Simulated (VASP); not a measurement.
# MgSe (Imm2) in VASP: notebook

Runs on MgSe. Level: PBEsol. Tasks: single point.

All numbers are computed with VASP 6.6.1; they aren't measurements. Logs are shortened: lines on timing, memory, paths and dates and some standing lists are left out, and cuts for length are marked.

## 1. The cell of the first run

It takes space group Imm2 (No. 44, orthorhombic). Conventional cell: a = 4.159 Å, b = 4.240 Å, c = 5.996 Å, α = 90.00°, β = 90.00°, γ = 90.00°. Mg (site symmetry mm2) has 4 Se at 2.58 Å within 3.4 Å. Within 3.4 Å of Se (site symmetry mm2) lie 4 Mg at 2.58 Å.

## 2. Single point, PBEsol (strained cell)

The input, INCAR:

```
PREC     = Accurate       # precision mode
ENCUT    = 600            # plane-wave cutoff, eV
EDIFF    = 1E-6           # SCF threshold, eV
ISMEAR   = 0              # smearing method
SIGMA    = 0.02           # smearing width, eV
LREAL    = False          # projectors in reciprocal space
LASPH    = True           # aspherical terms in the spheres
NELM     = 120            # most SCF steps
ALGO     = Normal         # electronic algorithm
ISIF     = 2              # what is computed and relaxed
LWAVE    = False          # write WAVECAR
LCHARG   = False          # write CHGCAR
GGA      = PS             # functional
NBANDS   = 11             # bands
GGA_COMPAT= False
```

The input, KPOINTS:

```
regular mesh
0
Gamma
  6 6 6
```

The input, POSCAR:

```
MgSe
1.0
   -0.0286650961      2.9695515204      2.9982166166
    2.9695515204     -0.0286650961      2.9982166166
    2.9408864243      2.9408864243      0.0000000000
Mg Se
1 1
Direct
   -0.0018028587     -0.0018028587      0.0018028587
    0.2518028587      0.2518028587      0.2481971413
```

Potentials or basis: VASP PAW PBE potentials, release 64 (Mg, Se).

Started as:

```console
$ cat potpaw_PBE.64/Mg/POTCAR potpaw_PBE.64/Se/POTCAR > POTCAR
$ mpirun -np 1 vasp_std > vasp.out
```

OUTCAR:

```text
PREC = Accurate
   ENCUT = 600
   EDIFF = 1E-6
   ISMEAR = 0
   LREAL = False
   LASPH = True
   NELM = 120
   ISIF = 2
   GGA = PS

 ion  position               nearest neighbor table
   1  0.998  0.998  0.002-   2 2.58   2 2.58   2 2.58   2 2.58
   2  0.252  0.252  0.248-   1 2.58   1 2.58   1 2.58   1 2.58

  LATTYP: Found a body centered orthorhombic cell.
 ALAT       =     4.1590414666
 B/A-ratio  =     1.0194941878
 C/A-ratio  =     1.4417825072

  Lattice vectors:

 A1 = (   0.0286650961,  -2.9695515204,  -2.9982166166)
 A2 = (  -0.0286650961,   2.9695515204,  -2.9982166166)
 A3 = (   2.9695515204,  -0.0286650961,   2.9982166166)

Analysis of symmetry for initial positions (statically):
=====================================================================
 Subroutine PRICEL returns:
 Original cell was already a primitive cell.

 Routine SETGRP: Setting up the symmetry group for a
 body centered orthorhombic supercell.

 Subroutine GETGRP returns: Found  4 space group operations
 (whereof  4 operations were pure point group operations)
 out of a pool of  8 trial point group operations.

The static configuration has the point symmetry C_2v.

Analysis of symmetry for dynamics (positions and initial velocities):
=====================================================================
 Subroutine PRICEL returns:
 Original cell was already a primitive cell.

 Routine SETGRP: Setting up the symmetry group for a
 body centered orthorhombic supercell.

 Subroutine GETGRP returns: Found  4 space group operations
 (whereof  4 operations were pure point group operations)
 out of a pool of  8 trial point group operations.

The dynamic configuration has the point symmetry C_2v.

 Subroutine INISYM returns: Found  4 space group operations
 (whereof  4 operations are pure point group operations),
 and found     1 'primitive' translations

----------------------------------------------------------------------------------------

                                     Primitive cell

  volume of cell :      52.8730

  direct lattice vectors                    reciprocal lattice vectors
    -0.028665096  2.969551520  2.998216617    -0.166765802  0.166765802  0.166765802
     2.969551520 -0.028665096  2.998216617     0.166765802 -0.166765802  0.166765802
     2.940886424  2.940886424  0.000000000     0.170016766  0.170016766 -0.166765802

  length of vectors
     4.219995355  4.219995355  4.159041467     0.288846843  0.288846843  0.292612772

  position of ions in fractional coordinates (direct lattice)
     0.998197141  0.998197141  0.001802859
     0.251802859  0.251802859  0.248197141

  ion indices of the primitive-cell ions
   primitive index   ion index
                 1           1
                 2           2

----------------------------------------------------------------------------------------

 KPOINTS: regular mesh

Automatic generation of k-mesh.
 Grid dimensions read from file:
 generate k-points for:    6    6    6

 Generating k-lattice:

  Cartesian coordinates                     Fractional coordinates (reciprocal lattice)
    -0.027794300  0.027794300  0.027794300     0.166666667  0.000000000  0.000000000
     0.027794300 -0.027794300  0.027794300     0.000000000  0.166666667  0.000000000
     0.028336128  0.028336128 -0.027794300     0.000000000  0.000000000  0.166666667

  Length of vectors
     0.048141140  0.048141140  0.048768795

  Shift w.r.t. Gamma in fractional coordinates (k-lattice)
     0.000000000  0.000000000  0.000000000

 Subroutine IBZKPT returns following result:
 ===========================================

 Found     46 irreducible k-points:

 Following reciprocal coordinates:
            Coordinates               Weight
  0.000000  0.000000  0.000000      1.000000
  0.166667 -0.000000  0.000000      4.000000
  0.333333 -0.000000  0.000000      4.000000
  0.500000 -0.000000  0.000000      2.000000
  0.166667  0.166667  0.000000      2.000000
  0.333333  0.166667  0.000000      4.000000
[... 16 lines left out ...]
 -0.166667  0.333333  0.166667      4.000000
  0.500000  0.500000  0.166667      4.000000
 [... further k-points ...]
   k-points           NKPTS =     46   k-points in BZ     NKDIM =     46   number of bands    NBANDS=     11
   number of dos      NEDOS =    301   number of ions     NIONS =      2
   total plane-waves  NPLWV =  46656
   dimension x,y,z NGX =    36 NGY =   36 NGZ =   36
   dimension x,y,z NGXF=    72 NGYF=   72 NGZF=   72
   ions per type =               1   1
   NGX,Y,Z   is equivalent  to a cutoff of  14.18, 14.18, 14.39 a.u.
   NGXF,Y,Z  is equivalent  to a cutoff of  28.36, 28.36, 28.78 a.u.
 SYSTEM =  unknown system
   PREC   = accura    normal or accurate (medium, high low for compatibility)
   ISTART =      0    job   : 0-new  1-cont  2-samecut
   ICHARG =      2    charge: 1-file 2-atom 10-const
   ISPIN  =      1    spin polarized calculation?
   LNONCOLLINEAR =      F non collinear calculations
   LSORBIT =      F    spin-orbit coupling
   LASPH  =      T    aspherical Exc in radial PAW
   ENCUT  =  600.0 eV  44.10 Ry    6.64 a.u.   8.43  8.43  8.31*2*pi/ulx,y,z
   NELM   =    120;   NELMIN=  2; NELMDL= -5     # of ELM steps
   EDIFF  = 0.1E-05   stopping-criterion for ELM
   LREAL  =      F    real-space projection
   EDIFFG = 0.1E-04   stopping-criterion for IOM
   NSW    =      0    number of steps for IOM
   IBRION =     -1    ionic relax: 0-MD 1-quasi-New 2-CG
   NFREE  =      0    steps in history (QN), initial steepest desc. (CG)
   ISIF   =      2    stress and relaxation
   ISYM   =      2    0-nonsym 1-usesym 2-fastsym
   POTIM  = 0.5000    time-step for ionic-motion
   TEBEG  =    0.0;   TEEND  =   0.0 temperature during run
   PSTRESS=    0.0 pullay stress
   NELECT =       8.0000    total number of electrons
   NUPDOWN=      -1.0000    fix difference up-down
   EMIN   =  10.00;   EMAX   =-10.00  energy-range for DOS
   EFERMI =   0.00;   METHOD = LEGACY
   ISMEAR =     0;   SIGMA  =   0.02  broadening in eV -4-tet -1-fermi 0-gaus
   EFERMI_NEDOS =   21; number of points for ismear=-14 and -15
   IALGO  =     38    algorithm
   IMIX   =      4    mixing-type and parameters
     AMIX     =   0.40;   BMIX     =  1.00
     AMIX_MAG =   1.60;   BMIX_MAG =  1.00
  volume/ion in A,a.u.               =      26.44       178.40
  Fermi-wavevector in a.u.,A,eV,Ry     =   0.872355  1.648512 10.354085  0.761004
  Thomas-Fermi vector in A             =   1.991593
   LORBIT       =      0    0 simple, 1 ext, 2 COOP (PROOUT), +10 PAW based schemes
   GGA     = PS    functional components
   LHFCALC =     F    Hartree Fock is set to
   AEXX    =    0.0000 exact exchange contribution
   IVDW    =     0    specifies the selected vdW correction
   LEPSILON=     F    determine dielectric tensor
   LRPA    =     F    only Hartree local field effects (RPA)
 non-spin polarized calculation
 Gauss-broadening in eV      SIGMA  =   0.02
  energy-cutoff  :      600.00
  volume of cell :       52.87
 maximum number of plane-waves:      1791
 NGX is ok and might be reduce to    36
   NGX = 17   NGY = 17   NGZ = 17

 number of electron       8.0000000 magnetization

 Free energy of the ion-electron system (eV)
  ---------------------------------------------------
  ext. energy  EPLUGINS =         0.00000000
  ---------------------------------------------------
  free energy    TOTEN  =        -8.00250061 eV

  energy without entropy =       -8.00250061  energy(sigma->0) =       -8.00250061

 E-fermi :   0.7013     XC(G=0):  -8.3328

 val. band max:        0.6192489714   @ k =   0.0000   0.0000   0.0000
 cond. band min:       3.0228435878   @ k =   0.0000   0.0000   0.0000
 fundamental gap:      2.4035946164
 Fermi energy:         0.7013470102

 k-point     1 :       0.0000    0.0000    0.0000
  band No.  band energies     occupation
      1     -11.0562      2.00000
      2       0.5014      2.00000
      3       0.5310      2.00000
      4       0.6192      2.00000
      5       3.0228      0.00000
      6       7.4751      0.00000
      7       7.5924      0.00000
      8       7.7146      0.00000
      9      10.6983      0.00000
     10      10.8662      0.00000
     11      12.0477      0.00000

 k-point     2 :       0.1667   -0.0000    0.0000
  band No.  band energies     occupation
      1     -10.9338      2.00000
      2      -0.6817      2.00000
      3       0.4228      2.00000
      4       0.5219      2.00000
      5       4.1323      0.00000
      6       7.3273      0.00000
      7       7.8039      0.00000
      8       7.9614      0.00000
      9       9.9997      0.00000
     10      10.1767      0.00000
     11      11.7695      0.00000

 k-point     3 :       0.3333   -0.0000    0.0000
  band No.  band energies     occupation
      1     -10.6647      2.00000
      2      -2.1189      2.00000
      3       0.2458      2.00000
      4       0.3464      2.00000
      5       4.7409      0.00000
      6       7.6121      0.00000
      7       7.7827      0.00000
      8       8.0579      0.00000
      9      10.8390      0.00000
     10      11.0058      0.00000
     11      11.1402      0.00000

 k-point     4 :       0.5000   -0.0000    0.0000
  band No.  band energies     occupation
      1     -10.5150      2.00000
      2      -2.6931      2.00000
      3       0.1655      2.00000
      4       0.2666      2.00000
      5       4.6973      0.00000
      6       7.3649      0.00000
      7       7.5367      0.00000
      8       8.5388      0.00000
      9      11.9249      0.00000
     10      13.1674      0.00000
     11      13.2913      0.00000

 k-point     5 :       0.1667    0.1667    0.0000
  band No.  band energies     occupation
      1     -10.8917      2.00000
      2      -0.6570      2.00000
      3       0.1671      2.00000
      4       0.3031      2.00000
      5       4.5266      0.00000
      6       6.6941      0.00000
      7       8.2612      0.00000
      8       8.4533      0.00000
      9       8.5264      0.00000
     10      11.3061      0.00000
     11      13.6251      0.00000
[... 211 lines left out ...]
 k-point    21 :       0.5000    0.3333    0.1667
  band No.  band energies     occupation
      1     -10.4724      2.00000
      2      -2.0417      2.00000
      3      -0.8337      2.00000
      4      -0.2098      2.00000
      5       5.6262      0.00000
      6       6.7405      0.00000
      7       7.2828      0.00000
      8       9.5769      0.00000
      9      10.3782      0.00000
     10      12.6998      0.00000
     11      14.1226      0.00000

 k-point    22 :      -0.3333    0.3333    0.1667
  band No.  band energies     occupation
      1     -10.3728      2.00000
      2      -2.1502      2.00000
      3      -1.2057      2.00000
      4      -0.3866      2.00000
      5       5.8095      0.00000
      6       6.7823      0.00000
      7       8.2388      0.00000
      8       9.0753      0.00000
      9      10.4980      0.00000
     10      12.5315      0.00000
     11      14.0900      0.00000

 k-point    23 :      -0.1667    0.3333    0.1667
  band No.  band energies     occupation
      1     -10.4766      2.00000
      2      -2.0333      2.00000
      3      -0.8831      2.00000
      4      -0.1692      2.00000
      5       5.6577      0.00000
      6       6.7496      0.00000
      7       7.3689      0.00000
      8       9.6549      0.00000
      9      10.3641      0.00000
     10      12.5781      0.00000
     11      14.0624      0.00000

 k-point    24 :       0.5000    0.5000    0.1667
  band No.  band energies     occupation
      1     -10.3737      2.00000
      2      -2.2158      2.00000
      3      -0.8509      2.00000
      4      -0.4491      2.00000
      5       4.4818      0.00000
      6       6.2909      0.00000
      7       9.1611      0.00000
      8      10.0875      0.00000
      9      11.2681      0.00000
     10      13.3580      0.00000
     11      14.1914      0.00000

 [... further k-points ...]

------------------------ aborting loop because EDIFF is reached ----------------------------------------

  FORCE on cell =-STRESS in cart. coord.  units (eV):
  Direction    XX          YY          ZZ          XY          YZ          ZX
  --------------------------------------------------------------------------------------
  -------------------------------------------------------------------------------------
  Total       -0.1454863     -0.1454863     -0.2057294      0.1471650      0.0000000      0.0000000
  in kB       -4.4085777     -4.4085777     -6.2340835      4.4594469      0.0000000      0.0000000
  external PRESSURE =      -5.0170796 kB  Pullay stress =       0.0000000 kB

 VOLUME and BASIS-vectors are now :
 -----------------------------------------------------------------------------
  energy-cutoff  :      600.00
  volume of cell :       52.87
      direct lattice vectors                 reciprocal lattice vectors
    -0.028665096  2.969551520  2.998216617    -0.166765802  0.166765802  0.166765802
     2.969551520 -0.028665096  2.998216617     0.166765802 -0.166765802  0.166765802
     2.940886424  2.940886424  0.000000000     0.170016766  0.170016766 -0.166765802

 POSITION                                       TOTAL-FORCE (eV/Angst)
 -----------------------------------------------------------------------------------
      2.94089      2.94089      5.98562        -0.000000     -0.000000     -0.000244
      1.47044      1.47044      1.50992         0.000000      0.000000      0.000244
 -----------------------------------------------------------------------------------
    total drift:                               -0.000000     -0.000000     -0.000038

  FREE ENERGIE OF THE ION-ELECTRON SYSTEM (eV)
  ---------------------------------------------------
  free  energy   TOTEN  =        -8.0025006112 eV

  energy  without entropy=       -8.0025006112  energy(sigma->0) =       -8.00250061
```

Run time: 35 s. Hardware: 1 thread of AMD EPYC 7R43 (Zen 3), shared host; peak memory 0.18 GiB.

Results:

| Quantity | Value |
| --- | --- |
| Free energy | -8.0025 eV |
| Pressure | -0.5 GPa |
| Band gap on the k mesh | 2.40 eV |

Stress tensor (GPa, compression positive):
```
-0.44  0.45  0.00
 0.45 -0.44  0.00
 0.00  0.00 -0.62
```

Levels at points of the mesh, in eV from the valence-band top:
| k point | band 2 | band 3 | band 4 | band 5 | band 6 | band 7 |
| --- | --- | --- | --- | --- | --- | --- |
| (0.00, 0.00, 0.00) | -0.12 | -0.09 | 0.00 | 2.40 | 6.86 | 6.97 |
| (0.50, 0.00, 0.00) | -3.31 | -0.45 | -0.35 | 4.08 | 6.75 | 6.92 |
| (0.50, 0.50, 0.00) | -3.04 | -1.23 | -1.07 | 3.23 | 4.79 | 10.40 |
| (0.00, 0.00, 0.50) | -3.28 | -0.47 | -0.47 | 4.00 | 6.72 | 6.73 |
| (0.50, 0.00, 0.50) | -3.00 | -1.20 | -1.19 | 3.22 | 4.71 | 10.47 |

Caveat: the cell differs from its parent crystal (strained cell); the PAW data sets were made with another functional, which shifts forces and pressure a little.

## 3. Single point, PBEsol

The input, INCAR:

```
  PREC = Accurate
  ENCUT = 600
  EDIFF = 1E-6
  ISMEAR = 0
  SIGMA = 0.01
  LREAL = F
  LASPH = T
  NELM = 120
  ALGO = Normal
  ISIF = 2
  LWAVE = F
  LCHARG = F
  GGA = PS
  NBANDS = 11
  GGA_COMPAT = F
```

KPOINTS is that of step 2.

POSCAR is that of step 2.

Potentials or basis: VASP PAW PBE potentials, release 64 (Mg, Se).

Started as:

```console
$ cat potpaw_PBE.64/Mg/POTCAR potpaw_PBE.64/Se/POTCAR > POTCAR
$ mpirun -np 1 vasp_std > vasp.out
```

Run time: 33 s. Hardware: 1 thread of AMD EPYC 7R43 (Zen 3), shared host; peak memory 0.18 GiB.

The run converged. Its results:

* Free energy: -8.0025 eV
* Pressure: -0.5 GPa
* Band gap on the k mesh: 2.40 eV

Stress tensor (GPa, compression positive):
```
-0.44  0.45  0.00
 0.45 -0.44  0.00
 0.00  0.00 -0.62
```

Levels at points of the mesh, in eV from the valence-band top:
```csv
k point,band 1,band 2,band 3,band 4,band 5,band 6,band 7,band 8,band 9
"(0.00, 0.00, 0.00)",-11.68,-0.12,-0.09,0.00,2.40,6.86,6.97,7.10,10.08
"(0.50, 0.00, 0.00)",-11.13,-3.31,-0.45,-0.35,4.08,6.75,6.92,7.92,11.31
"(0.50, 0.50, 0.00)",-10.95,-3.04,-1.23,-1.07,3.23,4.79,10.40,11.06,11.10
"(0.00, 0.00, 0.50)",-11.11,-3.28,-0.47,-0.47,4.00,6.72,6.73,7.91,11.33
"(0.50, 0.00, 0.50)",-10.94,-3.00,-1.20,-1.19,3.22,4.71,10.47,10.95,11.17
```

Caveat: the PAW data sets were made with another functional, which shifts forces and pressure a little.

(Part 1 of 2 ends here.)
